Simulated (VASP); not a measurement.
# GeSb in VASP: single point with PBE+D3(BJ)

Aim: the single point of GeSb with PBE+D3(BJ).

Everything below comes from runs of VASP 6.6.1. Logs are shortened: lines on timing, memory, paths and dates and some standing lists are left out, and cuts for length are marked.

## Step 1: The cell of the first run

The cell holds a slab with vacuum, 4 atoms: a = 4.046 Å, b = 4.046 Å, c = 19.834 Å, α = 90.00°, β = 90.00°, γ = 120.00°.

## Step 2: Single point, PBE+D3(BJ) (layers slid over each other)

Contents of INCAR:

```
SYSTEM = GeSb
ALGO = Normal
DIPOL = 0.5 0.5 0.392
EDIFF = 1E-6
ENCUT = 410
GGA = PE
GGA_COMPAT = .FALSE.
IDIPOL = 3
ISIF = 2
ISMEAR = 0
IVDW = 12
LASPH = .TRUE.
LCHARG = .FALSE.
LDIPOL = .TRUE.
LREAL = .FALSE.
LWAVE = .FALSE.
NBANDS = 27
NELM = 120
NELMDL = -8
PREC = Accurate
SIGMA = 0.1
```

Contents of KPOINTS:

```
k-points
0
G
  9 9 1
  0 0 0
```

Contents of POSCAR:

```
GeSb
1.0
    4.0457706693      0.0000000000      0.0000000000
   -2.0228853346      3.5037401775      0.0000000000
    0.0000000000      0.0000000000     19.8341998421
Ge Sb
2 2
Direct
    0.3333333333      0.6666666667      0.2613798927
    0.6666666667      0.3333333333      0.2268808440
    0.8888888889      0.1111111111      0.5815308878
    1.2222222222     -0.2222222222      0.4983443297
```

Potentials or basis: VASP PAW PBE potentials, release 64 (Ge_d, Sb).

On the command line:

```console
> cat potpaw_PBE.64/Ge_d/POTCAR potpaw_PBE.64/Sb/POTCAR > POTCAR
> mpirun -np 1 vasp_std > vasp.out
```

OUTCAR:

```text
SYSTEM = GeSb
   EDIFF = 1E-6
   ENCUT = 410
   GGA = PE
   ISIF = 2
   ISMEAR = 0
   IVDW = 12
   LASPH = .TRUE.
   LREAL = .FALSE.
   NELM = 120
   NELMDL = -8
   PREC = Accurate
 IVDW          = 12

 ion  position               nearest neighbor table
   1  0.333  0.667  0.261-   2 2.43   2 2.43   2 2.43
   2  0.667  0.333  0.227-   1 2.43   1 2.43   1 2.43
   3  0.889  0.111  0.582-   4 2.86   4 2.86   4 2.86
   4  0.222  0.778  0.498-   3 2.86   3 2.86   3 2.86

  LATTYP: Found a hexagonal cell.
 ALAT       =     4.0457706693
 C/A-ratio  =     4.9024528238

  Lattice vectors:

 A1 = (   4.0457706693,   0.0000000000,   0.0000000000)
 A2 = (  -2.0228853346,   3.5037401775,   0.0000000000)
 A3 = (   0.0000000000,   0.0000000000,  19.8341998421)

Analysis of symmetry for initial positions (statically):
=====================================================================
 Subroutine PRICEL returns:
 Original cell was already a primitive cell.

 Routine SETGRP: Setting up the symmetry group for a
 hexagonal supercell.

 Subroutine GETGRP returns: Found  2 space group operations
 (whereof  2 operations were pure point group operations)
 out of a pool of 24 trial point group operations.

The static configuration has the point symmetry C_1h.

Analysis of symmetry for dynamics (positions and initial velocities):
=====================================================================
 Subroutine PRICEL returns:
 Original cell was already a primitive cell.

 Routine SETGRP: Setting up the symmetry group for a
 hexagonal supercell.

 Subroutine GETGRP returns: Found  2 space group operations
 (whereof  2 operations were pure point group operations)
 out of a pool of 24 trial point group operations.

The dynamic configuration has the point symmetry C_1h.

 Subroutine INISYM returns: Found  2 space group operations
 (whereof  2 operations are pure point group operations),
 and found     1 'primitive' translations

----------------------------------------------------------------------------------------

                                     Primitive cell

  volume of cell :     281.1563

  direct lattice vectors                    reciprocal lattice vectors
     4.045770669  0.000000000  0.000000000     0.247171697  0.142704646  0.000000000
    -2.022885335  3.503740178  0.000000000     0.000000000  0.285409291  0.000000000
[... 93 lines left out ...]
   NFREE  =      0    steps in history (QN), initial steepest desc. (CG)
   ISIF   =      2    stress and relaxation
   ISYM   =      2    0-nonsym 1-usesym 2-fastsym
   POTIM  = 0.5000    time-step for ionic-motion
   TEBEG  =    0.0;   TEEND  =   0.0 temperature during run
   PSTRESS=    0.0 pullay stress
   NELECT =      38.0000    total number of electrons
   NUPDOWN=      -1.0000    fix difference up-down
   EMIN   =  10.00;   EMAX   =-10.00  energy-range for DOS
   EFERMI =   0.00;   METHOD = LEGACY
   ISMEAR =     0;   SIGMA  =   0.10  broadening in eV -4-tet -1-fermi 0-gaus
   EFERMI_NEDOS =   21; number of points for ismear=-14 and -15
   IALGO  =     38    algorithm
   IMIX   =      4    mixing-type and parameters
     AMIX     =   0.40;   BMIX     =  1.00
     AMIX_MAG =   1.60;   BMIX_MAG =  1.00
  volume/ion in A,a.u.               =      70.29       474.33
  Fermi-wavevector in a.u.,A,eV,Ry     =   0.840143  1.587641  9.603549  0.705841
  Thomas-Fermi vector in A             =   1.954477
   LORBIT       =      0    0 simple, 1 ext, 2 COOP (PROOUT), +10 PAW based schemes
   GGA     = PE    functional components
   LHFCALC =     F    Hartree Fock is set to
   AEXX    =    0.0000 exact exchange contribution
   IVDW    =    12    specifies the selected vdW correction
   LEPSILON=     F    determine dielectric tensor
   LRPA    =     F    only Hartree local field effects (RPA)
 non-spin polarized calculation
 Gauss-broadening in eV      SIGMA  =   0.10
  energy-cutoff  :      410.00
  volume of cell :      281.16
 maximum number of plane-waves:      5341
   NGX = 13   NGY = 13   NGZ = 65

 number of electron      38.0000021 magnetization

 dipolmoment           0.000000      0.000000     -0.002595 electrons x Angstroem

 Free energy of the ion-electron system (eV)
  ---------------------------------------------------
  ext. energy  EPLUGINS =         0.00000000
  ---------------------------------------------------
  free energy    TOTEN  =       -16.18259193 eV

  energy without entropy =      -16.17980885  energy(sigma->0) =      -16.18120039

 E-fermi :  -0.5431     XC(G=0):  -4.6924

 val. band max:       -0.5479379298   @ k =   0.3333   0.3333   0.0000
 cond. band min:      -0.5383208944   @ k =   0.3333   0.3333   0.0000
 fundamental gap:      0.0096170354
 Fermi energy:        -0.5431062468

 k-point     1 :       0.0000    0.0000    0.0000
  band No.  band energies     occupation
      1     -25.0420      2.00000
      2     -25.0418      2.00000
      3     -24.9952      2.00000
      4     -24.9949      2.00000
      5     -24.9947      2.00000
      6     -24.9281      2.00000
[... 709 lines left out ...]
     26       5.1555      0.00000
     27       5.4101      0.00000

 [... further k-points ...]

------------------------ aborting loop because EDIFF is reached ----------------------------------------

 vacuum level on the upper side and lower side of the slab       (xc-potential included)        -0.244        -0.131

 Edisp (eV)   -0.89910

 E8    (eV) :    -0.4231

  FORCE on cell =-STRESS in cart. coord.  units (eV):
  Direction    XX          YY          ZZ          XY          YZ          ZX
  --------------------------------------------------------------------------------------
  -------------------------------------------------------------------------------------
  Total      -0.27046    -0.26453    -0.37301     0.00513    -0.00136     0.00235
  in kB      -1.54123    -1.50744    -2.12559     0.02926    -0.00774     0.01340
  external pressure =       -1.72 kB  Pullay stress =        0.00 kB

 VOLUME and BASIS-vectors are now :
 -----------------------------------------------------------------------------
  energy-cutoff  :      410.00
  volume of cell :      281.16
      direct lattice vectors                 reciprocal lattice vectors
     4.045770669  0.000000000  0.000000000     0.247171697  0.142704646  0.000000000
    -2.022885335  3.503740178  0.000000000     0.000000000  0.285409291  0.000000000
     0.000000000  0.000000000 19.834199842     0.000000000  0.000000000  0.050417965

 POSITION                                       TOTAL-FORCE (eV/Angst)
 -----------------------------------------------------------------------------------
     -0.00000      2.33583      5.18426         0.002385     -0.001377      0.055996
      2.02289      1.16791      4.50000        -0.002715      0.001568      0.041504
      3.37148      0.38930     11.53420        -0.001154      0.000666      0.152534
     -0.67430      2.72513      9.88426         0.001484     -0.000857     -0.250034
 -----------------------------------------------------------------------------------
    total drift:                               -0.000332      0.000192      0.000477

  FREE ENERGIE OF THE ION-ELECTRON SYSTEM (eV)
  ---------------------------------------------------
  free  energy   TOTEN  =       -17.0816955382 eV

  energy  without entropy=      -17.0789124617  energy(sigma->0) =      -17.08030400

 vacuum level on the upper side and lower side of the slab         3.692         3.780
```

OSZICAR:

```text
N       E                     dE             d eps       ncg     rms          rms(c)
DAV:   1     0.255337066873E+03    0.25534E+03   -0.16036E+04  1565   0.149E+03
DAV:   2     0.179734516613E+02   -0.23736E+03   -0.23138E+03  1537   0.330E+02
DAV:   3    -0.147784579855E+02   -0.32752E+02   -0.32532E+02  1820   0.129E+02
[... 17 lines left out ...]
DAV:  21    -0.161825674764E+02   -0.34835E-04   -0.27929E-06  1155   0.321E-02    0.134E-03
DAV:  22    -0.161825842964E+02   -0.16820E-04   -0.19445E-06  1115   0.144E-02    0.632E-04
DAV:  23    -0.161825895608E+02   -0.52644E-05   -0.57674E-07  1086   0.787E-03    0.400E-04
DAV:  24    -0.161825912404E+02   -0.16796E-05   -0.24903E-07  1095   0.144E-02    0.233E-04
DAV:  25    -0.161825919279E+02   -0.68757E-06   -0.91412E-08  1114   0.964E-03
   1 F= -.17081696E+02 E0= -.17080304E+02  d E =-.278308E-02
```

It took 7.8 min on 1 thread of Intel Xeon (Emerald Rapids), shared host; peak memory 0.39 GiB.

Results:

- Free energy: -17.0817 eV
- Largest force: 0.250 eV/Å
- Band gap on the k mesh: 0.01 eV
- Dispersion energy per atom: -0.225 eV

Forces on the atoms (eV/Å):
```
Ge   0.002 -0.001  0.056
Ge  -0.003  0.002  0.042
Sb  -0.001  0.001  0.153
Sb   0.001 -0.001 -0.250
```

Levels at points of the mesh, in eV from the valence-band top:
```csv
k point,band 17,band 18,band 19,band 20,band 21,band 22
"(0.00, 0.00, 0.00)",-0.46,-0.24,-0.24,0.49,1.41,2.52
```

Caveat: the cell differs from its parent crystal (layers slid over each other); spin-orbit coupling is left out, which moves the levels of the heavy elements.
